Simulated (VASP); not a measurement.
# Tm3F (P4/mmm) in VASP: single point with PBE

Aim: the single point of Tm3F with PBE.

Everything below comes from runs of VASP 6.6.1. Logs are shortened: lines on timing, memory, paths and dates and some standing lists are left out, and cuts for length are marked.

## (1) The cell of the first run

It takes space group P4/mmm (No. 123, tetragonal). The conventional cell has a = 3.311 Å, b = 3.311 Å, c = 8.662 Å, α = 90.00°, β = 90.00°, γ = 90.00°. Within 4.4 Å of Tm (site symmetry 4/mmm) lie 12 Tm at 3.31 to 3.41 Å and 2 F at 4.33 Å. Tm (site symmetry 4mm) has 4 F at 2.99 Å and 9 Tm at 3.31 to 3.71 Å within 3.9 Å. F (site symmetry 4/mmm) has 8 Tm at 2.99 Å and 4 F at 3.31 Å within 3.9 Å.

The cell was generated, and may not be a known phase.

## (2) Single point, PBE

Input file INCAR:

```
SYSTEM = Tm3F
PREC     = Accurate       ! precision mode
ENCUT    = 600            ! plane-wave cutoff, eV
EDIFF    = 1E-6           ! SCF threshold, eV
ISMEAR   = 0              ! smearing method
SIGMA    = 0.1            ! smearing width, eV
LREAL    = .FALSE.        ! projectors in reciprocal space
LASPH    = .TRUE.         ! aspherical terms in the spheres
NELM     = 200            ! most SCF steps
ALGO     = Normal         ! electronic algorithm
ISIF     = 2              ! what is computed and relaxed
LWAVE    = .FALSE.        ! write WAVECAR
LCHARG   = .FALSE.        ! write CHGCAR
GGA      = PE             ! functional
NBANDS   = 25             ! bands
GGA_COMPAT= .FALSE.      
LMAXMIX  = 6              ! l up to which the mixer works
```

Input file KPOINTS:

```
Automatic mesh
0
G
  14 14 6
  0 0 0
```

Input file POSCAR:

```
Tm3F
1.0
    3.3114635260      0.0000000000      0.0000000000
    0.0000000000      3.3114635260      0.0000000000
    0.0000000000      0.0000000000      8.6624622983
Tm F
3 1
Direct
    0.0000000000      0.0000000000      0.5000000000
    0.5000000000      0.5000000000      0.7859856408
    0.5000000000      0.5000000000      0.2140143592
    0.0000000000      0.0000000000      0.0000000000
```

Potentials or basis: VASP PAW PBE potentials, release 64 (Tm_3, F), 4f in core.

The run is started by

```console
> cat potpaw_PBE.64/Tm_3/POTCAR potpaw_PBE.64/F/POTCAR > POTCAR
> mpirun -np 1 vasp_std > vasp.out
```

OUTCAR:

```text
SYSTEM = Tm3F
   PREC = Accurate
   ENCUT = 600
   EDIFF = 1E-6
   ISMEAR = 0
   LREAL = .FALSE.
   LASPH = .TRUE.
   NELM = 200
   ISIF = 2
   GGA = PE

 ion  position               nearest neighbor table
   1  0.000  0.000  0.500-   2 3.41   3 3.41   2 3.41   3 3.41   2 3.41   3 3.41   2 3.41   3 3.41

   2  0.500  0.500  0.786-   1 3.41   1 3.41   1 3.41   1 3.41   3 3.71
   3  0.500  0.500  0.214-   1 3.41   1 3.41   1 3.41   1 3.41   2 3.71
   4  0.000  0.000  0.000-

  LATTYP: Found a simple tetragonal cell.
 ALAT       =     3.3114635260
 C/A-ratio  =     2.6159014678

  Lattice vectors:

 A1 = (   3.3114635260,   0.0000000000,   0.0000000000)
 A2 = (   0.0000000000,   3.3114635260,   0.0000000000)
 A3 = (   0.0000000000,   0.0000000000,   8.6624622983)

Analysis of symmetry for initial positions (statically):
=====================================================================
 Subroutine PRICEL returns:
 Original cell was already a primitive cell.

 Routine SETGRP: Setting up the symmetry group for a
 simple tetragonal supercell.

 Subroutine GETGRP returns: Found 16 space group operations
 (whereof 16 operations were pure point group operations)
 out of a pool of 16 trial point group operations.

The static configuration has the point symmetry D_4h.

Analysis of symmetry for dynamics (positions and initial velocities):
=====================================================================
 Subroutine PRICEL returns:
 Original cell was already a primitive cell.

 Routine SETGRP: Setting up the symmetry group for a
 simple tetragonal supercell.

 Subroutine GETGRP returns: Found 16 space group operations
 (whereof 16 operations were pure point group operations)
 out of a pool of 16 trial point group operations.

The dynamic configuration has the point symmetry D_4h.

 Subroutine INISYM returns: Found 16 space group operations
 (whereof 16 operations are pure point group operations),
 and found     1 'primitive' translations

----------------------------------------------------------------------------------------

                                     Primitive cell

  volume of cell :      94.9907

  direct lattice vectors                    reciprocal lattice vectors
     3.311463526  0.000000000  0.000000000     0.301981282  0.000000000  0.000000000
     0.000000000  3.311463526  0.000000000     0.000000000  0.301981282  0.000000000
     0.000000000  0.000000000  8.662462298     0.000000000  0.000000000  0.115440618

  length of vectors
     3.311463526  3.311463526  8.662462298     0.301981282  0.301981282  0.115440618

  position of ions in fractional coordinates (direct lattice)
     0.000000000  0.000000000  0.500000000
     0.500000000  0.500000000  0.785985641
     0.500000000  0.500000000  0.214014359
     0.000000000  0.000000000  0.000000000

  ion indices of the primitive-cell ions
   primitive index   ion index
                 1           1
                 2           2
                 3           3
                 4           4

----------------------------------------------------------------------------------------

 KPOINTS: Automatic mesh

Automatic generation of k-mesh.
 Grid dimensions read from file:
 generate k-points for:   14   14    6

 Generating k-lattice:

  Cartesian coordinates                     Fractional coordinates (reciprocal lattice)
     0.021570092  0.000000000  0.000000000     0.071428571  0.000000000  0.000000000
     0.000000000  0.021570092  0.000000000     0.000000000  0.071428571  0.000000000
     0.000000000  0.000000000  0.019240103     0.000000000  0.000000000  0.166666667

  Length of vectors
     0.021570092  0.021570092  0.019240103

  Shift w.r.t. Gamma in fractional coordinates (k-lattice)
     0.000000000  0.000000000  0.000000000

 Subroutine IBZKPT returns following result:
 ===========================================

 Found    144 irreducible k-points:

 Following reciprocal coordinates:
            Coordinates               Weight
  0.000000  0.000000  0.000000      1.000000
  0.071429  0.000000  0.000000      4.000000
  0.142857  0.000000  0.000000      4.000000
  0.214286  0.000000  0.000000      4.000000
  0.285714  0.000000  0.000000      4.000000
  0.357143  0.000000  0.000000      4.000000
[... 16 lines left out ...]
  0.285714  0.214286  0.000000      8.000000
  0.357143  0.214286  0.000000      8.000000
 [... further k-points ...]
   k-points           NKPTS =    144   k-points in BZ     NKDIM =    144   number of bands    NBANDS=     25
   number of dos      NEDOS =    301   number of ions     NIONS =      4
   total plane-waves  NPLWV =  54880
   dimension x,y,z NGX =    28 NGY =   28 NGZ =   70
   dimension x,y,z NGXF=    56 NGYF=   56 NGZF=  140
   ions per type =               3   1
   NGX,Y,Z   is equivalent  to a cutoff of  14.06, 14.06, 13.43 a.u.
   NGXF,Y,Z  is equivalent  to a cutoff of  28.11, 28.11, 26.87 a.u.
 SYSTEM =  Tm3F
   PREC   = accura    normal or accurate (medium, high low for compatibility)
   ISTART =      0    job   : 0-new  1-cont  2-samecut
   ICHARG =      2    charge: 1-file 2-atom 10-const
   ISPIN  =      1    spin polarized calculation?
   LNONCOLLINEAR =      F non collinear calculations
   LSORBIT =      F    spin-orbit coupling
   LASPH  =      T    aspherical Exc in radial PAW
   ENCUT  =  600.0 eV  44.10 Ry    6.64 a.u.   6.61  6.61 17.30*2*pi/ulx,y,z
   NELM   =    200;   NELMIN=  2; NELMDL= -5     # of ELM steps
   EDIFF  = 0.1E-05   stopping-criterion for ELM
   LREAL  =      F    real-space projection
   EDIFFG = 0.1E-04   stopping-criterion for IOM
   NSW    =      0    number of steps for IOM
   IBRION =     -1    ionic relax: 0-MD 1-quasi-New 2-CG
   NFREE  =      0    steps in history (QN), initial steepest desc. (CG)
   ISIF   =      2    stress and relaxation
   ISYM   =      2    0-nonsym 1-usesym 2-fastsym
   POTIM  = 0.5000    time-step for ionic-motion
   TEBEG  =    0.0;   TEEND  =   0.0 temperature during run
   PSTRESS=    0.0 pullay stress
   NELECT =      34.0000    total number of electrons
   NUPDOWN=      -1.0000    fix difference up-down
   EMIN   =  10.00;   EMAX   =-10.00  energy-range for DOS
   EFERMI =   0.00;   METHOD = LEGACY
   ISMEAR =     0;   SIGMA  =   0.10  broadening in eV -4-tet -1-fermi 0-gaus
   EFERMI_NEDOS =   21; number of points for ismear=-14 and -15
   IALGO  =     38    algorithm
   IMIX   =      4    mixing-type and parameters
     AMIX     =   0.40;   BMIX     =  1.00
     AMIX_MAG =   1.60;   BMIX_MAG =  1.00
  volume/ion in A,a.u.               =      23.75       160.26
  Fermi-wavevector in a.u.,A,eV,Ry     =   1.162360  2.196542 18.382574  1.351081
  Thomas-Fermi vector in A             =   2.298922
   LORBIT       =      0    0 simple, 1 ext, 2 COOP (PROOUT), +10 PAW based schemes
   GGA     = PE    functional components
   LHFCALC =     F    Hartree Fock is set to
   AEXX    =    0.0000 exact exchange contribution
   IVDW    =     0    specifies the selected vdW correction
   LEPSILON=     F    determine dielectric tensor
   LRPA    =     F    only Hartree local field effects (RPA)
 non-spin polarized calculation
 Gauss-broadening in eV      SIGMA  =   0.10
  energy-cutoff  :      600.00
  volume of cell :       94.99
 maximum number of plane-waves:      3219
 NGX is ok and might be reduce to    28
   NGX = 13   NGY = 13   NGZ = 35

 number of electron      34.0000004 magnetization

 Free energy of the ion-electron system (eV)
  ---------------------------------------------------
  ext. energy  EPLUGINS =         0.00000000
  ---------------------------------------------------
  free energy    TOTEN  =       -18.42518283 eV

  energy without entropy =      -18.40062166  energy(sigma->0) =      -18.41290224

 E-fermi :   3.4971     XC(G=0): -10.0286

 val. band max:        3.4967667240   @ k =   0.3571   0.1429   0.5000
 cond. band min:       3.5011115160   @ k =   0.1429   0.0000   0.0000
 fundamental gap:      0.0043447920
 Fermi energy:         3.4970689694

 k-point     1 :       0.0000    0.0000    0.0000
  band No.  band energies     occupation
      1     -22.6821      2.00000
      2     -22.5652      2.00000
      3     -22.2139      2.00000
      4     -22.2139      2.00000
      5     -22.2014      2.00000
      6     -22.2014      2.00000
[... 17 lines left out ...]
     24       6.6980      0.00000
     25       7.2010      0.00000

 k-point     2 :       0.0714    0.0000    0.0000
  band No.  band energies     occupation
      1     -22.6778      2.00000
      2     -22.5608      2.00000
      3     -22.2418      2.00000
      4     -22.2282      2.00000
      5     -22.2115      2.00000
      6     -22.1993      2.00000
[... 17 lines left out ...]
     24       6.4489      0.00000
     25       7.1656      0.00000

 k-point     3 :       0.1429    0.0000    0.0000
  band No.  band energies     occupation
      1     -22.6660      2.00000
      2     -22.5484      2.00000
      3     -22.3183      2.00000
      4     -22.3018      2.00000
      5     -22.2047      2.00000
      6     -22.1934      2.00000
[... 17 lines left out ...]
     24       6.4392      0.00000
     25       7.0233      0.00000

 k-point     4 :       0.2143    0.0000    0.0000
  band No.  band energies     occupation
      1     -22.6504      2.00000
      2     -22.5313      2.00000
      3     -22.4244      2.00000
      4     -22.4043      2.00000
      5     -22.1949      2.00000
      6     -22.1848      2.00000
[... 17 lines left out ...]
     24       6.4779      0.00000
     25       6.8103      0.00000
[... 477 lines left out ...]
 k-point    22 :       0.2143    0.2143    0.0000
  band No.  band energies     occupation
      1     -22.6130      2.00000
      2     -22.5010      2.00000
      3     -22.4165      2.00000
      4     -22.3938      2.00000
      5     -22.3855      2.00000
      6     -22.3681      2.00000
[... 17 lines left out ...]
     24       6.0340      0.00000
     25       6.3737      0.00000

 k-point    23 :       0.2857    0.2143    0.0000
  band No.  band energies     occupation
      1     -22.5953      2.00000
      2     -22.5128      2.00000
      3     -22.5022      2.00000
      4     -22.4714      2.00000
      5     -22.3849      2.00000
      6     -22.3662      2.00000
[... 17 lines left out ...]
     24       6.0092      0.00000
     25       6.0560      0.00000

 k-point    24 :       0.3571    0.2143    0.0000
  band No.  band energies     occupation
      1     -22.6210      2.00000
      2     -22.5886      2.00000
      3     -22.5675      2.00000
      4     -22.4633      2.00000
      5     -22.3724      2.00000
      6     -22.3545      2.00000
[... 17 lines left out ...]
     24       6.0706      0.00000
     25       6.5824      0.00000

 [... further k-points ...]
[... 5 lines left out ...]
  --------------------------------------------------------------------------------------
  -------------------------------------------------------------------------------------
  Total        0.2244361      0.2244361      0.2457620      0.0000000      0.0000000      0.0000000
  in kB        3.7854887      3.7854887      4.1451867      0.0000000      0.0000000      0.0000000
  external PRESSURE =       3.9053880 kB  Pullay stress =       0.0000000 kB

 VOLUME and BASIS-vectors are now :
 -----------------------------------------------------------------------------
  energy-cutoff  :      600.00
  volume of cell :       94.99
      direct lattice vectors                 reciprocal lattice vectors
     3.311463526  0.000000000  0.000000000     0.301981282  0.000000000  0.000000000
     0.000000000  3.311463526  0.000000000     0.000000000  0.301981282  0.000000000
     0.000000000  0.000000000  8.662462298     0.000000000  0.000000000  0.115440618

 POSITION                                       TOTAL-FORCE (eV/Angst)
 -----------------------------------------------------------------------------------
      0.00000      0.00000      4.33123        -0.000000     -0.000000     -0.000000
      1.65573      1.65573      6.80857         0.000000      0.000000      0.057131
      1.65573      1.65573      1.85389        -0.000000      0.000000     -0.057131
      0.00000      0.00000      0.00000        -0.000000     -0.000000     -0.000000
 -----------------------------------------------------------------------------------
    total drift:                                0.000000      0.000000     -0.000000

  FREE ENERGIE OF THE ION-ELECTRON SYSTEM (eV)
  ---------------------------------------------------
  free  energy   TOTEN  =       -18.4251828291 eV

  energy  without entropy=      -18.4006216602  energy(sigma->0) =      -18.41290224
```

It took 4.3 min on 1 thread of AMD EPYC 9R45 (Zen 5), shared host; peak memory 0.45 GiB.

Results:

- Free energy: -18.4252 eV
- Pressure: 0.4 GPa
- Largest force: 0.057 eV/Å
- Band gap on the k mesh: zero (bands 17 and 18 overlap by 0.90 eV)

Forces in eV/Å, atoms in the order of the input:
```
Tm   0.000  0.000  0.000
Tm   0.000  0.000  0.057
Tm   0.000  0.000 -0.057
F    0.000  0.000  0.000
```

Caveat: spin-orbit coupling is left out, which moves the levels of the heavy elements; the 4f electrons are frozen in the core, so they carry no moment and show no levels; the run has no spin polarisation. With open d or f shells a metallic result of PBE can be an artefact of self-interaction; +U or a hybrid may open a gap.
